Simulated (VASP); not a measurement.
# MgO (Fm-3m) in VASP: further runs

MgO is run at these levels: LDA; tasks: elastic constants.

Program: VASP 6.6.1. These are calculated values, not measurements. Logs are shortened: lines on timing, memory, paths and dates and some standing lists are left out, and cuts for length are marked.

## 1. The cell of the first run

Symmetry: Fm-3m, No. 225, cubic system. The conventional cell has a = 3.958 Å, b = 3.958 Å, c = 3.958 Å, α = 90.00°, β = 90.00°, γ = 90.00°. Mg (site symmetry m-3m) has 6 O at 1.98 Å within 2.6 Å. O (site symmetry m-3m) has 6 Mg at 1.98 Å within 2.6 Å.

## 2. Elastic constants, LDA

The input, INCAR:

```
SYSTEM = MgO
PREC = Accurate
ENCUT = 600
EDIFF = 1E-8
ISMEAR = 0
SIGMA = 0.01
LREAL = .FALSE.
LASPH = .TRUE.
NELM = 60
ALGO = Normal
ISIF = 3
LWAVE = .FALSE.
LCHARG = .FALSE.
IBRION = 6
NFREE = 2
POTIM = 0.015
NSW = 1
```

The input, KPOINTS:

```
regular mesh
0
G
  10 10 10
  0 0 0
```

The input, POSCAR:

```
MgO
1.0
    0.0000000000      1.9788009607      1.9788009607
    1.9788009607      0.0000000000      1.9788009607
    1.9788009607      1.9788009607      0.0000000000
Mg O
1 1
Direct
    0.0000000000      0.0000000000      0.0000000000
    0.5000000000      0.5000000000      0.5000000000
```

Potentials or basis: VASP PAW LDA potentials, release 64 (Mg, O).

Started as:

```console
$ cat potpaw_LDA.64/Mg/POTCAR potpaw_LDA.64/O/POTCAR > POTCAR
$ mpirun -np 1 vasp_std > vasp.out
```

OUTCAR:

```text
SYSTEM = MgO
   PREC = Accurate
   ENCUT = 600
   EDIFF = 1E-8
   ISMEAR = 0
   LREAL = .FALSE.
   LASPH = .TRUE.
   NELM = 60
   ISIF = 3
   IBRION = 6
   NFREE = 2
   POTIM = 0.015
   NSW = 1

 ion  position               nearest neighbor table
   1  0.000  0.000  0.000-   2 1.98   2 1.98   2 1.98   2 1.98   2 1.98   2 1.98
   2  0.500  0.500  0.500-   1 1.98   1 1.98   1 1.98   1 1.98   1 1.98   1 1.98

  LATTYP: Found a face centered cubic cell.
 ALAT       =     3.9576019214

  Lattice vectors:

 A1 = (   0.0000000000,   1.9788009607,   1.9788009607)
 A2 = (   1.9788009607,   0.0000000000,   1.9788009607)
 A3 = (   1.9788009607,   1.9788009607,   0.0000000000)

Analysis of symmetry for initial positions (statically):
=====================================================================
 Subroutine PRICEL returns:
 Original cell was already a primitive cell.

 Routine SETGRP: Setting up the symmetry group for a
 face centered cubic supercell.

 Subroutine GETGRP returns: Found 48 space group operations
 (whereof 48 operations were pure point group operations)
 out of a pool of 48 trial point group operations.

The static configuration has the point symmetry O_h .

Analysis of symmetry for dynamics (positions and initial velocities):
=====================================================================
 Subroutine PRICEL returns:
 Original cell was already a primitive cell.

 Routine SETGRP: Setting up the symmetry group for a
 face centered cubic supercell.

 Subroutine GETGRP returns: Found 48 space group operations
 (whereof 48 operations were pure point group operations)
 out of a pool of 48 trial point group operations.

The dynamic configuration has the point symmetry O_h .

 Subroutine INISYM returns: Found 48 space group operations
 (whereof 48 operations are pure point group operations),
 and found     1 'primitive' translations

----------------------------------------------------------------------------------------

                                     Primitive cell

  volume of cell :      15.4966

  direct lattice vectors                    reciprocal lattice vectors
     0.000000000  1.978800961  1.978800961    -0.252678268  0.252678268  0.252678268
     1.978800961  0.000000000  1.978800961     0.252678268 -0.252678268  0.252678268
     1.978800961  1.978800961  0.000000000     0.252678268  0.252678268 -0.252678268

  length of vectors
     2.798447156  2.798447156  2.798447156     0.437651599  0.437651599  0.437651599

  position of ions in fractional coordinates (direct lattice)
     0.000000000  0.000000000  0.000000000
     0.500000000  0.500000000  0.500000000

  ion indices of the primitive-cell ions
   primitive index   ion index
                 1           1
                 2           2

----------------------------------------------------------------------------------------

 KPOINTS: regular mesh

Automatic generation of k-mesh.
 Grid dimensions read from file:
 generate k-points for:   10   10   10

 Generating k-lattice:

  Cartesian coordinates                     Fractional coordinates (reciprocal lattice)
    -0.025267827  0.025267827  0.025267827     0.100000000  0.000000000  0.000000000
     0.025267827 -0.025267827  0.025267827     0.000000000  0.100000000  0.000000000
     0.025267827  0.025267827 -0.025267827     0.000000000  0.000000000  0.100000000
[... 108 lines left out ...]

------------------------ aborting loop because EDIFF is reached ----------------------------------------

  FORCE on cell =-STRESS in cart. coord.  units (eV):
  Direction    XX          YY          ZZ          XY          YZ          ZX
  --------------------------------------------------------------------------------------
  -------------------------------------------------------------------------------------
  Total        3.1881662      3.1881662      3.1881662      0.0000000     -0.0000000      0.0000000
  in kB      329.6212457    329.6212457    329.6212457      0.0000000     -0.0000000      0.0000000
  external PRESSURE =     329.6212457 kB  Pullay stress =       0.0000000 kB
[... 89 lines left out ...]
  FREE ENERGIE OF THE ION-ELECTRON SYSTEM (eV)
  ---------------------------------------------------
  free  energy   TOTEN  =       -13.1773197691 eV

  energy  without entropy=      -13.1773197691  energy(sigma->0) =      -13.17731977

[... ionic steps 4 to 14 ...]

--------------------------------------- Ionic step       15  -------------------------------------------

 number of electron       8.0000002 magnetization

------------------------ aborting loop because EDIFF is reached ----------------------------------------
[... 67 lines left out ...]
--------------------------------------- Ionic step       17  -------------------------------------------

 number of electron       8.0000001 magnetization

 Free energy of the ion-electron system (eV)
  ---------------------------------------------------
  ext. energy  EPLUGINS =         0.00000000
  ---------------------------------------------------
  free energy    TOTEN  =       -13.23112515 eV

  energy without entropy =      -13.23112515  energy(sigma->0) =      -13.23112515

 E-fermi :   4.5167     XC(G=0): -12.5236

 val. band max:        4.4527336986   @ k =   0.0000   0.0000   0.0000
 cond. band min:      11.1631712972   @ k =   0.0000   0.0000   0.0000
 fundamental gap:      6.7104375986
 Fermi energy:         4.5166533313

 k-point     1 :       0.0000    0.0000    0.0000
  band No.  band energies     occupation
      1     -13.6410      2.00000
      2       4.4525      2.00000
      3       4.4527      2.00000
      4       4.4527      2.00000
      5      11.1632      0.00000
      6      20.9820      0.00000
      7      20.9828      0.00000
      8      20.9828      0.00000
[... 243 lines left out ...]
 k-point    24 :       0.4000    0.3000    0.0000
  band No.  band energies     occupation
      1     -11.8574      2.00000
      2       0.1665      2.00000
      3       2.8248      2.00000
      4       3.1035      2.00000
      5      14.6190      0.00000
      6      16.1508      0.00000
      7      19.8753      0.00000
      8      24.8681      0.00000

 [... further k-points ...]

------------------------ aborting loop because EDIFF is reached ----------------------------------------

  FORCE on cell =-STRESS in cart. coord.  units (eV):
  Direction    XX          YY          ZZ          XY          YZ          ZX
  --------------------------------------------------------------------------------------
  -------------------------------------------------------------------------------------
  Total        3.2032303      3.1868546      3.1868546      0.0000000      0.0000000      0.0000000
  in kB      331.1787167    329.4856423    329.4856423      0.0000000      0.0000000      0.0000000
  external PRESSURE =     330.0500004 kB  Pullay stress =       0.0000000 kB
[... 17 lines left out ...]
  FREE ENERGIE OF THE ION-ELECTRON SYSTEM (eV)
  ---------------------------------------------------
  free  energy   TOTEN  =       -13.2311251456 eV

  energy  without entropy=      -13.2311251456  energy(sigma->0) =      -13.23112515

 INTERNAL STRAIN TENSORS FROM STRAINED CELLS
 ============================================

 INTERNAL STRAIN TENSOR FOR ION    1 for displacements in x,y,z  (eV/Angst):
          X           Y           Z          XY          YZ          ZX
  --------------------------------------------------------------------------------
  x     0.00000    -0.00000     0.00000    -0.00000     0.00000    -0.00000
  y    -0.00000     0.00000    -0.00000     0.00000     0.00000     0.00000
  z     0.00000     0.00000     0.00000    -0.00000     0.00000     0.00000

 INTERNAL STRAIN TENSORS FROM DISPLACED ATOMS
 ============================================

 INTERNAL STRAIN TENSOR FOR ION    1 for displacements in x,y,z  (eV/Angst):
          X           Y           Z          XY          YZ          ZX
  --------------------------------------------------------------------------------
  x     0.00000     0.00000     0.00000     0.00000     0.00000     0.00000
  y     0.00000     0.00000     0.00000     0.00000     0.00000     0.00000
  z     0.00000     0.00000     0.00000     0.00000     0.00000     0.00000

 INTERNAL STRAIN TENSOR FOR ION    2 for displacements in x,y,z  (eV/Angst):
          X           Y           Z          XY          YZ          ZX
  --------------------------------------------------------------------------------
  x     0.00000     0.00000     0.00000     0.00000     0.00000     0.00000
  y     0.00000     0.00000     0.00000     0.00000     0.00000     0.00000
  z     0.00000     0.00000     0.00000     0.00000     0.00000     0.00000

 Eigenvectors and eigenvalues of the dynamical matrix
 ----------------------------------------------------

   1 f  =   16.947187 THz   106.482318 2PiTHz  565.297319 cm-1    70.087903 meV
             X         Y         Z           dx          dy          dz
      0.000000  0.000000  0.000000     0.630028   -0.000000   -0.000000
      1.978801  1.978801  1.978801    -0.776572    0.000000   -0.000000
[... 21 lines left out ...]
   6 f/i=    0.000648 THz     0.004073 2PiTHz    0.021620 cm-1     0.002681 meV
             X         Y         Z           dx          dy          dz
      0.000000  0.000000  0.000000     0.444984   -0.551322   -0.317958
      1.978801  1.978801  1.978801     0.361013   -0.447284   -0.257958

--------------------------------------------------------------------------------------------------------

 ELASTIC MODULI CONTR FROM IONIC RELAXATION (kBar)
 Direction    XX          YY          ZZ          XY          YZ          ZX
 --------------------------------------------------------------------------------
 XX           0.0000      0.0000      0.0000      0.0000      0.0000      0.0000
 YY           0.0000      0.0000      0.0000      0.0000      0.0000      0.0000
 ZZ           0.0000      0.0000      0.0000      0.0000      0.0000      0.0000
 XY           0.0000      0.0000      0.0000      0.0000      0.0000      0.0000
 YZ           0.0000      0.0000      0.0000      0.0000      0.0000      0.0000
 ZX           0.0000      0.0000      0.0000      0.0000      0.0000      0.0000
 --------------------------------------------------------------------------------

 TOTAL ELASTIC MODULI (kBar)
 Direction    XX          YY          ZZ          XY          YZ          ZX
 --------------------------------------------------------------------------------
 XX        6004.7161   1104.5872   1104.5872      0.0000     -0.0000      0.0000
 YY        1104.5872   6004.7161   1104.5872      0.0000      0.0000      0.0000
 ZZ        1104.5872   1104.5872   6004.7161      0.0000      0.0000     -0.0000
 XY           0.0000      0.0000      0.0000   1794.2172     -0.0000      0.0000
 YZ          -0.0000      0.0000      0.0000     -0.0000   1794.2172     -0.0000
 ZX           0.0000      0.0000     -0.0000      0.0000     -0.0000   1794.2172
 --------------------------------------------------------------------------------
```

It took 2.8 min on 1 thread of Intel Xeon 6975P-C, shared host; peak memory 0.22 GiB.

What came out:

```
Elastic constants C11, C12, C44                         : 633, 143, 179 GPa
Voigt bulk modulus                                      : 307 GPa
Highest phonon frequency at Γ, LO-TO splitting left out : 565 cm⁻¹
```

Phonon frequencies in cm⁻¹ (negative: imaginary):
```
              q point        frequencies
(0.000, 0.000, 0.000)  0 0 0 565 565 565
```

Elastic tensor in Voigt notation (GPa, in the Cartesian axes of the cell as first typed):
```
633 143 143   0   0   0
143 633 143   0   0   0
143 143 633   0   0   0
  0   0   0 179   0   0
  0   0   0   0 179   0
  0   0   0   0   0 179
```

Clamped-ion elastic tensor (GPa):
```
633 143 143   0   0   0
143 633 143   0   0   0
143 143 633   0   0   0
  0   0   0 179   0   0
  0   0   0   0 179   0
  0   0   0   0   0 179
```

Pressure term: the cell is under a pressure of 33.0 GPa, the mean of the first three numbers on OUTCAR's first "in kB" line. By convention, VASP's IBRION = 6 tables give the curvature of the energy in logarithmic strain, while the moduli and stability follow from the slopes of stress against strain. In a stressed cell the two differ by the pressure in the nine constants of the upper-left block (C11, C12, …, C33). So 33.0 GPa was added to those nine, and the others, such as C44, are unchanged. That makes C11 633 GPa in place of 600, and the Voigt bulk modulus 307 GPa in place of 274. The table in the OUTCAR excerpt is as VASP printed it.

Caveat: the cell is under stress, which shifts elastic constants.

(Part 1 of 2 ends here.)
